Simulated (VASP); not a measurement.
# TmZnS3 (P6/mmm) in VASP: single point with PBE

Aim: the single point of TmZnS3 with PBE.

Everything below comes from runs of VASP 6.6.1. Logs are shortened: lines on timing, memory, paths and dates and some standing lists are left out, and cuts for length are marked.

## (1) The cell of the first run

Symmetry: P6/mmm, No. 191, hexagonal system. The conventional cell has a = 5.373 Å, b = 5.373 Å, c = 6.075 Å, α = 90.00°, β = 90.00°, γ = 120.00°. Within 3.5 Å of Tm (site symmetry 6/mmm) lie 6 S at 2.69 Å and 2 Zn at 3.04 Å. Zn (site symmetry 6/mmm) has 2 Tm at 3.04 Å and 12 S at 4.06 Å within 4.1 Å. Within 3.5 Å of S (site symmetry mmm) lie 4 S at 2.69 Å and 2 Tm at 2.69 Å.

The cell was generated, and may not be a known phase.

## (2) Single point, PBE

Input file INCAR:

```
  ALGO = All
  EDIFF = 1E-6
  ENCUT = 690
  GGA = PE
  GGA_COMPAT = False
  ISEARCH = 1
  ISIF = 2
  ISMEAR = 0
  KPAR = 4
  LASPH = True
  LCHARG = False
  LMAXMIX = 6
  LREAL = False
  LWAVE = False
  NBANDS = 34
  NELM = 300
  PREC = Accurate
  SIGMA = 0.1
```

Input file KPOINTS:

```
k-points
0
Gamma
  6 6 4
```

Input file POSCAR:

```
TmZnS3
1.0
    5.3728669217      0.0000000000      0.0000000000
   -2.6864334608      4.6530392453      0.0000000000
    0.0000000000      0.0000000000      6.0750064980
Tm Zn S
1 1 3
Direct
    0.0000000000      0.0000000000      0.5000000000
    0.0000000000      0.0000000000      0.0000000000
    0.5000000000      0.0000000000      0.5000000000
    0.0000000000      0.5000000000      0.5000000000
    0.5000000000      0.5000000000      0.5000000000
```

Potentials or basis: VASP PAW PBE potentials, release 64 (Tm, Zn, S).

Command:

```console
$ cat potpaw_PBE.64/Tm/POTCAR potpaw_PBE.64/Zn/POTCAR potpaw_PBE.64/S/POTCAR > POTCAR
$ mpirun -np 4 vasp_std > vasp.out
```

OUTCAR:

```text
EDIFF = 1E-6
   ENCUT = 690
   GGA = PE
   ISIF = 2
   ISMEAR = 0
   LASPH = True
   LREAL = False
   NELM = 300
   PREC = Accurate

 ion  position               nearest neighbor table
   1  0.000  0.000  0.500-   4 2.69   4 2.69   5 2.69   5 2.69   3 2.69   3 2.69   2 3.04   2 3.04

   2  0.000  0.000  0.000-   1 3.04   1 3.04
   3  0.500  0.000  0.500-   5 2.69   5 2.69   4 2.69   4 2.69   1 2.69   1 2.69
   4  0.000  0.500  0.500-   1 2.69   1 2.69   3 2.69   3 2.69   5 2.69   5 2.69
   5  0.500  0.500  0.500-   3 2.69   3 2.69   1 2.69   1 2.69   4 2.69   4 2.69

  LATTYP: Found a hexagonal cell.
 ALAT       =     5.3728669217
 C/A-ratio  =     1.1306824804

  Lattice vectors:

 A1 = (   5.3728669217,   0.0000000000,   0.0000000000)
 A2 = (  -2.6864334608,   4.6530392453,   0.0000000000)
 A3 = (   0.0000000000,   0.0000000000,   6.0750064980)

Analysis of symmetry for initial positions (statically):
=====================================================================
 Subroutine PRICEL returns:
 Original cell was already a primitive cell.

 Routine SETGRP: Setting up the symmetry group for a
 hexagonal supercell.

 Subroutine GETGRP returns: Found 24 space group operations
 (whereof 24 operations were pure point group operations)
 out of a pool of 24 trial point group operations.

The static configuration has the point symmetry D_6h.

Analysis of symmetry for dynamics (positions and initial velocities):
=====================================================================
 Subroutine PRICEL returns:
 Original cell was already a primitive cell.

 Routine SETGRP: Setting up the symmetry group for a
 hexagonal supercell.

 Subroutine GETGRP returns: Found 24 space group operations
 (whereof 24 operations were pure point group operations)
 out of a pool of 24 trial point group operations.

The dynamic configuration has the point symmetry D_6h.

 Subroutine INISYM returns: Found 24 space group operations
 (whereof 24 operations are pure point group operations),
 and found     1 'primitive' translations

----------------------------------------------------------------------------------------

                                     Primitive cell

  volume of cell :     151.8761

  direct lattice vectors                    reciprocal lattice vectors
     5.372866922  0.000000000  0.000000000     0.186120374  0.107456648  0.000000000
    -2.686433461  4.653039245  0.000000000     0.000000000  0.214913296  0.000000000
     0.000000000  0.000000000  6.075006498     0.000000000  0.000000000  0.164608877

  length of vectors
     5.372866922  5.372866922  6.075006498     0.214913296  0.214913296  0.164608877

  position of ions in fractional coordinates (direct lattice)
     0.000000000  0.000000000  0.500000000
     0.000000000  0.000000000  0.000000000
     0.500000000  0.000000000  0.500000000
     0.000000000  0.500000000  0.500000000
     0.500000000  0.500000000  0.500000000

  ion indices of the primitive-cell ions
   primitive index   ion index
                 1           1
                 2           2
                 3           3
                 4           4
                 5           5

----------------------------------------------------------------------------------------

 KPOINTS: k-points

Automatic generation of k-mesh.
 Grid dimensions read from file:
 generate k-points for:    6    6    4

 Generating k-lattice:

  Cartesian coordinates                     Fractional coordinates (reciprocal lattice)
     0.031020062  0.017909441  0.000000000     0.166666667  0.000000000  0.000000000
     0.000000000  0.035818883  0.000000000     0.000000000  0.166666667  0.000000000
     0.000000000  0.000000000  0.041152219     0.000000000  0.000000000  0.250000000

  Length of vectors
     0.035818883  0.035818883  0.041152219

  Shift w.r.t. Gamma in fractional coordinates (k-lattice)
     0.000000000  0.000000000  0.000000000

 Subroutine IBZKPT returns following result:
 ===========================================

 Found     21 irreducible k-points:

 Following reciprocal coordinates:
            Coordinates               Weight
  0.000000  0.000000  0.000000      1.000000
  0.166667  0.000000  0.000000      6.000000
  0.333333  0.000000  0.000000      6.000000
  0.500000 -0.000000  0.000000      3.000000
  0.166667  0.166667  0.000000      6.000000
  0.333333  0.166667  0.000000     12.000000
[... 13 lines left out ...]
  0.333333  0.166667  0.500000     12.000000
  0.333333  0.333333  0.500000      2.000000
   k-points           NKPTS =     21   k-points in BZ     NKDIM =     21   number of bands    NBANDS=     34
   number of dos      NEDOS =    301   number of ions     NIONS =      5
   total plane-waves  NPLWV = 124416
   dimension x,y,z NGX =    48 NGY =   48 NGZ =   54
   dimension x,y,z NGXF=    96 NGYF=   96 NGZF=  108
   ions per type =               1   1   3
   NGX,Y,Z   is equivalent  to a cutoff of  14.85, 14.85, 14.78 a.u.
   NGXF,Y,Z  is equivalent  to a cutoff of  29.70, 29.70, 29.55 a.u.
 SYSTEM =  unknown system
   PREC   = accura    normal or accurate (medium, high low for compatibility)
   ISTART =      0    job   : 0-new  1-cont  2-samecut
   ICHARG =      2    charge: 1-file 2-atom 10-const
   ISPIN  =      1    spin polarized calculation?
   LNONCOLLINEAR =      F non collinear calculations
   LSORBIT =      F    spin-orbit coupling
   LASPH  =      T    aspherical Exc in radial PAW
   ENCUT  =  690.0 eV  50.71 Ry    7.12 a.u.  11.51 11.51 13.01*2*pi/ulx,y,z
   NELM   =    300;   NELMIN=  2; NELMDL= -5     # of ELM steps
   EDIFF  = 0.1E-05   stopping-criterion for ELM
   LREAL  =      F    real-space projection
   EDIFFG = 0.1E-04   stopping-criterion for IOM
   NSW    =      0    number of steps for IOM
   IBRION =     -1    ionic relax: 0-MD 1-quasi-New 2-CG
   NFREE  =      0    steps in history (QN), initial steepest desc. (CG)
   ISIF   =      2    stress and relaxation
   ISYM   =      2    0-nonsym 1-usesym 2-fastsym
   POTIM  = 0.5000    time-step for ionic-motion
   TEBEG  =    0.0;   TEEND  =   0.0 temperature during run
   PSTRESS=    0.0 pullay stress
   NELECT =      53.0000    total number of electrons
   NUPDOWN=      -1.0000    fix difference up-down
   EMIN   =  10.00;   EMAX   =-10.00  energy-range for DOS
   EFERMI =   0.00;   METHOD = LEGACY
   ISMEAR =     0;   SIGMA  =   0.10  broadening in eV -4-tet -1-fermi 0-gaus
   EFERMI_NEDOS =   21; number of points for ismear=-14 and -15
   IALGO  =     58    algorithm
   IMIX   =      4    mixing-type and parameters
     AMIX     =   0.40;   BMIX     =  1.00
     AMIX_MAG =   1.60;   BMIX_MAG =  1.00
  volume/ion in A,a.u.               =      30.38       204.98
  Fermi-wavevector in a.u.,A,eV,Ry     =   1.152578  2.178056 18.074465  1.328436
  Thomas-Fermi vector in A             =   2.289228
   LORBIT       =      0    0 simple, 1 ext, 2 COOP (PROOUT), +10 PAW based schemes
   GGA     = PE    functional components
   LHFCALC =     F    Hartree Fock is set to
   AEXX    =    0.0000 exact exchange contribution
   IVDW    =     0    specifies the selected vdW correction
   LEPSILON=     F    determine dielectric tensor
   LRPA    =     F    only Hartree local field effects (RPA)
 non-spin polarized calculation
 Gauss-broadening in eV      SIGMA  =   0.10
  energy-cutoff  :      690.00
  volume of cell :      151.88
 maximum number of plane-waves:      6302
 NGX is ok and might be reduce to    48

 number of electron      53.0000000 magnetization

 Free energy of the ion-electron system (eV)
  ---------------------------------------------------
  ext. energy  EPLUGINS =         0.00000000
  ---------------------------------------------------
  free energy    TOTEN  =       -18.27134202 eV

  energy without entropy =      -18.18238788  energy(sigma->0) =      -18.22686495

 E-fermi :   0.7817     XC(G=0):  -7.9108

 val. band max:        0.7889812305   @ k =   0.3333   0.0000   0.5000
 cond. band min:       0.7953845620   @ k =   0.1667   0.0000   0.5000
 fundamental gap:      0.0064033315
 Fermi energy:         0.7816568933

 k-point     1 :       0.0000    0.0000    0.0000
  band No.  band energies     occupation
      1     -48.6830      2.00000
      2     -22.0785      2.00000
      3     -22.0785      2.00000
      4     -22.0398      2.00000
      5     -13.5060      2.00000
      6     -10.2283      2.00000
[... 26 lines left out ...]
     33       5.1330      0.00000
     34       5.4354      0.00000

 k-point     2 :       0.1667    0.0000    0.0000
  band No.  band energies     occupation
      1     -48.6829      2.00000
      2     -22.0901      2.00000
      3     -22.0816      2.00000
      4     -22.0396      2.00000
      5     -13.3269      2.00000
      6     -10.5523      2.00000
[... 26 lines left out ...]
     33       5.0108      0.00000
     34       5.3487      0.00000

 k-point     3 :       0.3333    0.0000    0.0000
  band No.  band energies     occupation
      1     -48.6829      2.00000
      2     -22.1129      2.00000
      3     -22.0879      2.00000
      4     -22.0391      2.00000
      5     -12.8396      2.00000
      6     -11.2499      2.00000
[... 26 lines left out ...]
     33       4.8969      0.00000
     34       5.8512      0.00000
[... 593 lines left out ...]
 k-point    20 :       0.3333    0.1667    0.5000
  band No.  band energies     occupation
      1     -48.6828      2.00000
      2     -22.1187      2.00000
      3     -22.0966      2.00000
      4     -22.0419      2.00000
      5     -12.4336      2.00000
      6     -11.6174      2.00000
[... 26 lines left out ...]
     33       6.4545      0.00000
     34       7.5279      0.00000

 k-point    21 :       0.3333    0.3333    0.5000
  band No.  band energies     occupation
      1     -48.6828      2.00000
      2     -22.1113      2.00000
      3     -22.1113      2.00000
      4     -22.0418      2.00000
      5     -11.9741      2.00000
      6     -11.9741      2.00000
[... 26 lines left out ...]
     33       6.3860      0.00000
     34       7.1674      0.00000

------------------------ aborting loop because EDIFF is reached ----------------------------------------

  FORCE on cell =-STRESS in cart. coord.  units (eV):
  Direction    XX          YY          ZZ          XY          YZ          ZX
  --------------------------------------------------------------------------------------
  -------------------------------------------------------------------------------------
  Total       -0.0486319     -0.0486319      0.8395438     -0.0000000     -0.0000000      0.0000000
  in kB       -0.5130296     -0.5130296      8.8565466     -0.0000000     -0.0000000      0.0000000
  external PRESSURE =       2.6101625 kB  Pullay stress =       0.0000000 kB

 VOLUME and BASIS-vectors are now :
 -----------------------------------------------------------------------------
  energy-cutoff  :      690.00
  volume of cell :      151.88
      direct lattice vectors                 reciprocal lattice vectors
     5.372866922  0.000000000  0.000000000     0.186120374  0.107456648  0.000000000
    -2.686433461  4.653039245  0.000000000     0.000000000  0.214913296  0.000000000
     0.000000000  0.000000000  6.075006498     0.000000000  0.000000000  0.164608877

 POSITION                                       TOTAL-FORCE (eV/Angst)
 -----------------------------------------------------------------------------------
      0.00000      0.00000      3.03750         0.000000      0.000000      0.000000
      0.00000      0.00000      0.00000         0.000000      0.000000      0.000000
      2.68643      0.00000      3.03750        -0.000000      0.000000      0.000000
     -1.34322      2.32652      3.03750         0.000000      0.000000      0.000000
      1.34322      2.32652      3.03750        -0.000000      0.000000      0.000000
 -----------------------------------------------------------------------------------
    total drift:                                0.000000     -0.000000     -0.000000

  FREE ENERGIE OF THE ION-ELECTRON SYSTEM (eV)
  ---------------------------------------------------
  free  energy   TOTEN  =       -18.2713420202 eV

  energy  without entropy=      -18.1824015134  energy(sigma->0) =      -18.22687177
```

It took 6.3 min on 4 MPI ranks of AMD EPYC 7R43 (Zen 3), shared host; peak memory 0.58 GiB.

Results:

```yaml
Free_energy: -18.2713 eV
Pressure: 0.3 GPa
Band_gap_on_the_k_mesh: zero (an odd number of electrons rules out a gap without spin polarisation)
```

Caveat: spin-orbit coupling is left out, which moves the levels of the heavy elements; an odd number of electrons without spin polarisation forces a metal; a magnetic or distorted state may lie lower; the run has no spin polarisation; semilocal functionals describe open f shells poorly, which spoils levels, moments and volumes. Spin polarisation is off, so any magnetic state and its effect on volume and gap are missing.
